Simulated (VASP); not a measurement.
Set up this calculation in VASP 6.6.1, as the native input.

- Task: single point
- Functional: LDA
- Potentials or basis: VASP PAW LDA potentials, release 64 (Si, S)
- Cutoff: 500 eV
- k mesh: 8 × 8 × 8
- Occupations: fermi-dirac, width 0.02 eV
- Spin: no spin polarisation
- Dipole correction: no
- Further INCAR settings: ALGO = Normal; EDIFF = 1e-06; NBANDS = 15

The structure of SiS2 lies in POSCAR:

```
SiS2
1.0
    0.0000000000      2.9469662673      2.9469662673
    2.9469662673      0.0000000000      2.9469662673
    2.9469662673      2.9469662673      0.0000000000
Si S
1 2
Direct
    0.0000000000      0.0000000000      0.0000000000
    0.2500000000      0.2500000000      0.2500000000
    0.7500000000      0.7500000000      0.7500000000
```

One way to write it, as run:

INCAR

```
PREC = Accurate
ENCUT = 500
EDIFF = 1E-6
ISMEAR = -1
SIGMA = 0.02
LREAL = False
LASPH = True
NELM = 120
ALGO = Normal
ISIF = 2
LWAVE = False
LCHARG = False
GGA = CA
NBANDS = 15
GGA_COMPAT = False
```

KPOINTS

```
regular mesh
0
Gamma
  8 8 8
```

Potentials or basis: VASP PAW LDA potentials, release 64 (Si, S).

The run is started by

```console
$ cat potpaw_LDA.64/Si/POTCAR potpaw_LDA.64/S/POTCAR > POTCAR
$ mpirun -np 1 vasp_std > vasp.out
```

It gave:

```yaml
Pressure: -3.4 GPa
Band_gap_on_the_k_mesh: zero (band 8 reaches 7.37 eV, above the bottom of band 9 at 4.82 eV)
```

It took 33 s on 1 thread of AMD EPYC 7R13 (shared host), peak memory 0.12 GiB.
